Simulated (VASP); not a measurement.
# N (Fd-3m) in VASP: notebook

N is run at these levels: PBE; tasks: electric field gradients.

Everything below comes from runs of VASP 6.6.1. Logs are shortened: lines on timing, memory, paths and dates and some standing lists are left out, and cuts for length are marked.

## 1. The cell of the first run

Symmetry: Fd-3m, No. 227, cubic system. Conventional cell: a = 4.113 Å, b = 4.113 Å, c = 4.113 Å, α = 90.00°, β = 90.00°, γ = 90.00°. Within 2.4 Å of N (site symmetry -43m) lie 4 N at 1.78 Å.

## 2. Electric field gradients, PBE (8.70 Å³/atom)

INCAR

```
PREC = Accurate ; ENCUT = 520
EDIFF = 1E-8 ; ISMEAR = -1
SIGMA = 0.08 ; LREAL = False
LASPH = True ; NELM = 60
ALGO = Normal ; ISIF = 2
LWAVE = False ; LCHARG = False
GGA = PE ; LEFG = True
NBANDS = 12
```

KPOINTS

```
regular mesh
0
Gamma
  13 13 13
```

POSCAR

```
N
1.0
    0.0000000000      2.0566024043      2.0566024043
    2.0566024043      0.0000000000      2.0566024043
    2.0566024043      2.0566024043      0.0000000000
N
2
Direct
    0.0000000000      0.0000000000      0.0000000000
    0.2500000000      0.2500000000      0.2500000000
```

Potentials or basis: VASP PAW PBE potentials, release 64 (N).

Launch:

```bash
$ cat potpaw_PBE.64/N/POTCAR > POTCAR
$ mpirun -np 1 vasp_std > vasp.out
```

OUTCAR:

```text
PREC = Accurate
   ENCUT = 520
   EDIFF = 1E-8
   ISMEAR = -1
   LREAL = False
   LASPH = True
   NELM = 60
   ISIF = 2
   GGA = PE

 ion  position               nearest neighbor table
   1  0.000  0.000  0.000-
   2  0.250  0.250  0.250-

  LATTYP: Found a face centered cubic cell.
 ALAT       =     4.1132048086

  Lattice vectors:

 A1 = (   0.0000000000,   2.0566024043,   2.0566024043)
 A2 = (   2.0566024043,   0.0000000000,   2.0566024043)
 A3 = (   2.0566024043,   2.0566024043,   0.0000000000)

Analysis of symmetry for initial positions (statically):
=====================================================================
 Subroutine PRICEL returns:
 Original cell was already a primitive cell.

 Routine SETGRP: Setting up the symmetry group for a
 face centered cubic supercell.

 Subroutine GETGRP returns: Found 48 space group operations
 (whereof 24 operations were pure point group operations)
 out of a pool of 48 trial point group operations.

The static configuration has the point symmetry T_d .
 The point group associated with its full space group is O_h .

Analysis of symmetry for dynamics (positions and initial velocities):
=====================================================================
 Subroutine PRICEL returns:
 Original cell was already a primitive cell.

 Routine SETGRP: Setting up the symmetry group for a
 face centered cubic supercell.

 Subroutine GETGRP returns: Found 48 space group operations
 (whereof 24 operations were pure point group operations)
 out of a pool of 48 trial point group operations.

The dynamic configuration has the point symmetry T_d .
 The point group associated with its full space group is O_h .

 Subroutine INISYM returns: Found 48 space group operations
 (whereof 24 operations are pure point group operations),
 and found     1 'primitive' translations

----------------------------------------------------------------------------------------

                                     Primitive cell

  volume of cell :      17.3973

  direct lattice vectors                    reciprocal lattice vectors
     0.000000000  2.056602404  2.056602404    -0.243119428  0.243119428  0.243119428
     2.056602404  0.000000000  2.056602404     0.243119428 -0.243119428  0.243119428
     2.056602404  2.056602404  0.000000000     0.243119428  0.243119428 -0.243119428

  length of vectors
     2.908475013  2.908475013  2.908475013     0.421095201  0.421095201  0.421095201

  position of ions in fractional coordinates (direct lattice)
     0.000000000  0.000000000  0.000000000
     0.250000000  0.250000000  0.250000000

  ion indices of the primitive-cell ions
   primitive index   ion index
                 1           1
                 2           2

----------------------------------------------------------------------------------------

 KPOINTS: regular mesh

Automatic generation of k-mesh.
 Grid dimensions read from file:
 generate k-points for:   13   13   13

 Generating k-lattice:

  Cartesian coordinates                     Fractional coordinates (reciprocal lattice)
    -0.018701494  0.018701494  0.018701494     0.076923077  0.000000000  0.000000000
     0.018701494 -0.018701494  0.018701494     0.000000000  0.076923077  0.000000000
     0.018701494  0.018701494 -0.018701494     0.000000000  0.000000000  0.076923077

  Length of vectors
     0.032391939  0.032391939  0.032391939

  Shift w.r.t. Gamma in fractional coordinates (k-lattice)
     0.000000000  0.000000000  0.000000000

 Subroutine IBZKPT returns following result:
 ===========================================

 Found     84 irreducible k-points:

 Following reciprocal coordinates:
            Coordinates               Weight
  0.000000  0.000000  0.000000      1.000000
  0.076923  0.000000  0.000000      8.000000
  0.153846  0.000000  0.000000      8.000000
  0.230769  0.000000  0.000000      8.000000
  0.307692  0.000000  0.000000      8.000000
  0.384615  0.000000  0.000000      8.000000
[... 16 lines left out ...]
  0.384615  0.153846  0.000000     24.000000
  0.461538  0.153846  0.000000     24.000000
 [... further k-points ...]
   k-points           NKPTS =     84   k-points in BZ     NKDIM =     84   number of bands    NBANDS=     12
   number of dos      NEDOS =    301   number of ions     NIONS =      2
   total plane-waves  NPLWV =  13824
   dimension x,y,z NGX =    24 NGY =   24 NGZ =   24
   dimension x,y,z NGXF=    48 NGYF=   48 NGZF=   48
   ions per type =               2
   NGX,Y,Z   is equivalent  to a cutoff of  13.72, 13.72, 13.72 a.u.
   NGXF,Y,Z  is equivalent  to a cutoff of  27.44, 27.44, 27.44 a.u.
 SYSTEM =  unknown system
   PREC   = accura    normal or accurate (medium, high low for compatibility)
   ISTART =      0    job   : 0-new  1-cont  2-samecut
   ICHARG =      2    charge: 1-file 2-atom 10-const
   ISPIN  =      1    spin polarized calculation?
   LNONCOLLINEAR =      F non collinear calculations
   LSORBIT =      F    spin-orbit coupling
   LASPH  =      T    aspherical Exc in radial PAW
   ENCUT  =  520.0 eV  38.22 Ry    6.18 a.u.   5.41  5.41  5.41*2*pi/ulx,y,z
   NELM   =     60;   NELMIN=  2; NELMDL= -5     # of ELM steps
   EDIFF  = 0.1E-07   stopping-criterion for ELM
   LREAL  =      F    real-space projection
   EDIFFG = 0.1E-06   stopping-criterion for IOM
   NSW    =      0    number of steps for IOM
   IBRION =     -1    ionic relax: 0-MD 1-quasi-New 2-CG
   NFREE  =      0    steps in history (QN), initial steepest desc. (CG)
   ISIF   =      2    stress and relaxation
   ISYM   =      2    0-nonsym 1-usesym 2-fastsym
   POTIM  = 0.5000    time-step for ionic-motion
   TEBEG  =    0.0;   TEEND  =   0.0 temperature during run
   PSTRESS=    0.0 pullay stress
   NELECT =      10.0000    total number of electrons
   NUPDOWN=      -1.0000    fix difference up-down
   EMIN   =  10.00;   EMAX   =-10.00  energy-range for DOS
   EFERMI =   0.00;   METHOD = LEGACY
   ISMEAR =    -1;   SIGMA  =   0.08  broadening in eV -4-tet -1-fermi 0-gaus
   EFERMI_NEDOS =   21; number of points for ismear=-14 and -15
   IALGO  =     38    algorithm
   IMIX   =      4    mixing-type and parameters
     AMIX     =   0.40;   BMIX     =  1.00
     AMIX_MAG =   1.60;   BMIX_MAG =  1.00
  volume/ion in A,a.u.               =       8.70        58.70
  Fermi-wavevector in a.u.,A,eV,Ry     =   1.361177  2.572251 25.208900  1.852802
  Thomas-Fermi vector in A             =   2.487775
   LORBIT       =      0    0 simple, 1 ext, 2 COOP (PROOUT), +10 PAW based schemes
   GGA     = PE    functional components
   LHFCALC =     F    Hartree Fock is set to
   AEXX    =    0.0000 exact exchange contribution
   IVDW    =     0    specifies the selected vdW correction
   LEPSILON=     F    determine dielectric tensor
   LRPA    =     F    only Hartree local field effects (RPA)
 non-spin polarized calculation
  energy-cutoff  :      520.00
  volume of cell :       17.40
 maximum number of plane-waves:       487
 NGX is ok and might be reduce to    24
   NGX = 11   NGY = 11   NGZ = 11

 number of electron      10.0000001 magnetization

 Free energy of the ion-electron system (eV)
  ---------------------------------------------------
  ext. energy  EPLUGINS =         0.00000000
  ---------------------------------------------------
  free energy    TOTEN  =       -10.39177970 eV

  energy without entropy =      -10.38141766  energy(sigma->0) =      -10.38659868

 E-fermi :   5.0460     XC(G=0): -11.2527

 val. band max:        5.0141128033   @ k =   0.2308   0.1538   0.0000
 cond. band min:       5.0461609346   @ k =   0.3077   0.2308   0.0769
 fundamental gap:      0.0320481313
 Fermi energy:         5.0459566934

 k-point     1 :       0.0000    0.0000    0.0000
  band No.  band energies     occupation
      1     -16.1329      2.00000
      2      -0.6179      2.00000
      3       1.1811      2.00000
      4       1.1811      2.00000
      5       1.1811      2.00000
      6       5.4671      0.01030
      7       5.4671      0.01030
      8       5.4671      0.01030
      9      16.0896      0.00000
     10      27.5225      0.00000
     11      27.5225      0.00000
     12      27.8293      0.00000

 k-point     2 :       0.0769    0.0000    0.0000
  band No.  band energies     occupation
      1     -16.0267      2.00000
      2      -1.4586      2.00000
      3       1.0558      2.00000
      4       1.0558      2.00000
      5       1.6375      2.00000
      6       5.6241      0.00145
      7       5.6241      0.00145
      8       5.6792      0.00073
      9      16.3111      0.00000
     10      26.0386      0.00000
     11      26.0386      0.00000
     12      27.0292      0.00000

 k-point     3 :       0.1538    0.0000    0.0000
  band No.  band energies     occupation
      1     -15.7118      2.00000
      2      -2.9770      2.00000
      3       0.7496      2.00000
      4       0.7496      2.00000
      5       2.0341      2.00000
      6       6.0119      0.00001
      7       6.0119      0.00001
      8       6.3480      0.00000
      9      16.8632      0.00000
     10      24.8858      0.00000
     11      24.8858      0.00000
     12      25.6558      0.00000
[... 286 lines left out ...]
 k-point    23 :       0.3846    0.1538    0.0000
  band No.  band energies     occupation
      1     -13.9327      2.00000
      2      -6.9525      2.00000
      3      -1.3637      2.00000
      4      -0.7629      2.00000
      5       3.5901      2.00000
      6       6.1963      0.00000
      7       7.9665      0.00000
      8       8.8113      0.00000
      9      18.3394      0.00000
     10      19.8682      0.00000
     11      26.1144      0.00000
     12      26.5866      0.00000

 k-point    24 :       0.4615    0.1538    0.0000
  band No.  band energies     occupation
      1     -13.2260      2.00000
      2      -8.0980      2.00000
      3      -1.7861      2.00000
      4      -0.8140      2.00000
      5       3.4690      2.00000
      6       6.7935      0.00000
      7       8.0440      0.00000
      8       9.3781      0.00000
      9      18.3784      0.00000
     10      19.9131      0.00000
     11      25.5056      0.00000
     12      26.1971      0.00000

 [... further k-points ...]

------------------------ aborting loop because EDIFF is reached ----------------------------------------

  FORCE on cell =-STRESS in cart. coord.  units (eV):
  Direction    XX          YY          ZZ          XY          YZ          ZX
  --------------------------------------------------------------------------------------
  -------------------------------------------------------------------------------------
  Total        0.9486592      0.9486592      0.9486592      0.0000000      0.0000000      0.0000000
  in kB       87.3654620     87.3654620     87.3654620      0.0000000      0.0000000      0.0000000
  external PRESSURE =      87.3654620 kB  Pullay stress =       0.0000000 kB

 VOLUME and BASIS-vectors are now :
 -----------------------------------------------------------------------------
  energy-cutoff  :      520.00
  volume of cell :       17.40
      direct lattice vectors                 reciprocal lattice vectors
     0.000000000  2.056602404  2.056602404    -0.243119428  0.243119428  0.243119428
     2.056602404  0.000000000  2.056602404     0.243119428 -0.243119428  0.243119428
     2.056602404  2.056602404  0.000000000     0.243119428  0.243119428 -0.243119428

 POSITION                                       TOTAL-FORCE (eV/Angst)
 -----------------------------------------------------------------------------------
      0.00000      0.00000      0.00000         0.000000      0.000000     -0.000000
      1.02830      1.02830      1.02830        -0.000000     -0.000000      0.000000
 -----------------------------------------------------------------------------------
    total drift:                               -0.000000      0.000000      0.000000

  FREE ENERGIE OF THE ION-ELECTRON SYSTEM (eV)
  ---------------------------------------------------
  free  energy   TOTEN  =       -10.3917796975 eV

  energy  without entropy=      -10.3814176568  energy(sigma->0) =      -10.38659868

 Electric field gradients (V/A^2)
---------------------------------------------------------------------
 ion       V_xx      V_yy      V_zz      V_xy      V_xz      V_yz
---------------------------------------------------------------------
   1       0.000    -0.000    -0.000    -0.000    -0.000    -0.000
   2       0.000    -0.000    -0.000    -0.000    -0.000    -0.000
---------------------------------------------------------------------

 Electric field gradients after diagonalization (V/A^2)
 (convention: |V_zz| > |V_xx| > |V_yy|)
----------------------------------------------------------------------
 ion       V_xx      V_yy      V_zz     asymmetry (V_yy - V_xx)/ V_zz
----------------------------------------------------------------------
   1       0.000     0.000    -0.000       0.000
   2       0.000     0.000    -0.000       0.000
----------------------------------------------------------------------

           NMR quadrupolar parameters

 Cq : quadrupolar parameter    Cq=e*Q*V_zz/h
 eta: asymmetry parameters     (V_yy - V_xx)/ V_zz
 Q  : nuclear electric quadrupole moment in mb (millibarn)
----------------------------------------------------------------------
 ion       Cq(MHz)       eta       Q (mb)
----------------------------------------------------------------------
   1      -0.000       0.000       1.000
   2      -0.000       0.000       1.000
----------------------------------------------------------------------
```

It took 24 s on 1 thread of Intel Xeon Platinum 8375C at 2.90GHz (Ice Lake), shared host; peak memory 0.13 GiB.

What came out:

```yaml
Free_energy: -10.3918 eV
Pressure: 8.7 GPa
Band_gap_on_the_k_mesh: zero (bands 5 and 6 overlap by 1.46 eV)
Largest_electric_field_gradient_by_atom: under 0.05 V/Å² on every atom
```

Caveat: the cell stands under pressure.

## 3. Electric field gradients, PBE (8.93 Å³/atom)

This run uses another cell than the first one, of 8.93 Å³/atom.

INCAR

```
SYSTEM = N
  PREC = Accurate
  ENCUT = 520
  EDIFF = 1E-8
  ISMEAR = -1
  SIGMA = 0.08
  LREAL = .FALSE.
  LASPH = .TRUE.
  NELM = 60
  ALGO = Normal
  ISIF = 2
  LWAVE = .FALSE.
  LCHARG = .FALSE.
  GGA = PE
  LEFG = .TRUE.
  NBANDS = 12
```

KPOINTS

```
regular mesh
0
G
  13 13 13
  0 0 0
```

POSCAR

```
N
1.0
    0.0000000000      2.0744868012      2.0744868012
    2.0744868012      0.0000000000      2.0744868012
    2.0744868012      2.0744868012      0.0000000000
N
2
Direct
    0.0000000000      0.0000000000      0.0000000000
    0.2500000000      0.2500000000      0.2500000000
```

Potentials or basis: VASP PAW PBE potentials, release 64 (N).

Launch:

```bash
$ cat potpaw_PBE.64/N/POTCAR > POTCAR
$ mpirun -np 1 vasp_std > vasp.out
```

OUTCAR:

```text
SYSTEM = N
   PREC = Accurate
   ENCUT = 520
   EDIFF = 1E-8
   ISMEAR = -1
   LREAL = .FALSE.
   LASPH = .TRUE.
   NELM = 60
   ISIF = 2
   GGA = PE

 ion  position               nearest neighbor table
   1  0.000  0.000  0.000-
   2  0.250  0.250  0.250-

  LATTYP: Found a face centered cubic cell.
 ALAT       =     4.1489736024

  Lattice vectors:

 A1 = (   0.0000000000,   2.0744868012,   2.0744868012)
 A2 = (   2.0744868012,   0.0000000000,   2.0744868012)
 A3 = (   2.0744868012,   2.0744868012,   0.0000000000)
[... 571 lines left out ...]

  FREE ENERGIE OF THE ION-ELECTRON SYSTEM (eV)
  ---------------------------------------------------
  free  energy   TOTEN  =       -10.4107101452 eV

  energy  without entropy=      -10.3996736470  energy(sigma->0) =      -10.40519190

 Electric field gradients (V/A^2)
---------------------------------------------------------------------
 ion       V_xx      V_yy      V_zz      V_xy      V_xz      V_yz
---------------------------------------------------------------------
   1      -0.000     0.000    -0.000    -0.000    -0.000    -0.000
   2      -0.000     0.000    -0.000    -0.000    -0.000    -0.000
---------------------------------------------------------------------

 Electric field gradients after diagonalization (V/A^2)
 (convention: |V_zz| > |V_xx| > |V_yy|)
----------------------------------------------------------------------
 ion       V_xx      V_yy      V_zz     asymmetry (V_yy - V_xx)/ V_zz
----------------------------------------------------------------------
   1       0.000     0.000    -0.001       0.000
   2       0.000     0.000    -0.001       0.000
----------------------------------------------------------------------

           NMR quadrupolar parameters

 Cq : quadrupolar parameter    Cq=e*Q*V_zz/h
 eta: asymmetry parameters     (V_yy - V_xx)/ V_zz
 Q  : nuclear electric quadrupole moment in mb (millibarn)
----------------------------------------------------------------------
 ion       Cq(MHz)       eta       Q (mb)
----------------------------------------------------------------------
   1      -0.000       0.000       1.000
   2      -0.000       0.000       1.000
----------------------------------------------------------------------
```

OSZICAR:

```text
N       E                     dE             d eps       ncg     rms          rms(c)
DAV:   1     0.208032403260E+02    0.20803E+02   -0.54043E+03  2048   0.789E+02
DAV:   2    -0.959097375658E+01   -0.30394E+02   -0.29068E+02  2636   0.165E+02
DAV:   3    -0.104359015767E+02   -0.84493E+00   -0.84078E+00  2296   0.235E+01
DAV:   4    -0.104378632649E+02   -0.19617E-02   -0.19616E-02  2168   0.136E+00
DAV:   5    -0.104378673462E+02   -0.40814E-05   -0.40808E-05  2316   0.601E-02    0.276E+00
DAV:   6    -0.104174938387E+02    0.20374E-01   -0.10114E-02  2124   0.812E-01    0.166E+00
DAV:   7    -0.104106814512E+02    0.68124E-02   -0.12308E-02  2176   0.883E-01    0.199E-01
DAV:   8    -0.104106829560E+02   -0.15048E-05   -0.51770E-04  2084   0.205E-01    0.234E-02
DAV:   9    -0.104107051136E+02   -0.22158E-04   -0.15425E-05  2164   0.370E-02    0.976E-03
DAV:  10    -0.104107099211E+02   -0.48075E-05   -0.64148E-06  2076   0.192E-02    0.176E-03
DAV:  11    -0.104107100774E+02   -0.15636E-06   -0.14802E-07  2292   0.355E-03    0.747E-04
DAV:  12    -0.104107101321E+02   -0.54653E-07   -0.14622E-08  1988   0.113E-03    0.115E-04
DAV:  13    -0.104107101477E+02   -0.15612E-07   -0.83802E-10  1068   0.255E-04    0.256E-05
DAV:  14    -0.104107101452E+02    0.25253E-08   -0.56092E-11  1068   0.878E-05
   1 F= -.10410710E+02 E0= -.10405192E+02  d E =-.110365E-01
```

stdout:

```text
POSCAR found type information on POSCAR N
 POSCAR found :  1 types and       2 ions
 scaLAPACK will be used
 LDA part: xc-table for (Slater+PW92), standard interpolation
 POSCAR, INCAR and KPOINTS ok, starting setup
 FFT: planning ... GRIDC
 FFT: planning ... GRID_SOFT
 FFT: planning ... GRID
 WAVECAR not read
 entering main loop
ion   1

ion   2
```

Run time: 19 s. Hardware: 1 thread of Intel Xeon Platinum 8375C at 2.90GHz (Ice Lake), shared host; peak memory 0.13 GiB.

What came out:

* Free energy: -10.4107 eV
* Pressure: 4.1 GPa
* Band gap on the k mesh: zero (bands 5 and 6 overlap by 1.38 eV)
* Largest electric field gradient by atom: under 0.05 V/Å² on every atom

Caveat: the cell stands under pressure.

[end of part 1 of 3]

The gap in the log of VASP goes by the Fermi energy; the results here count the filled bands.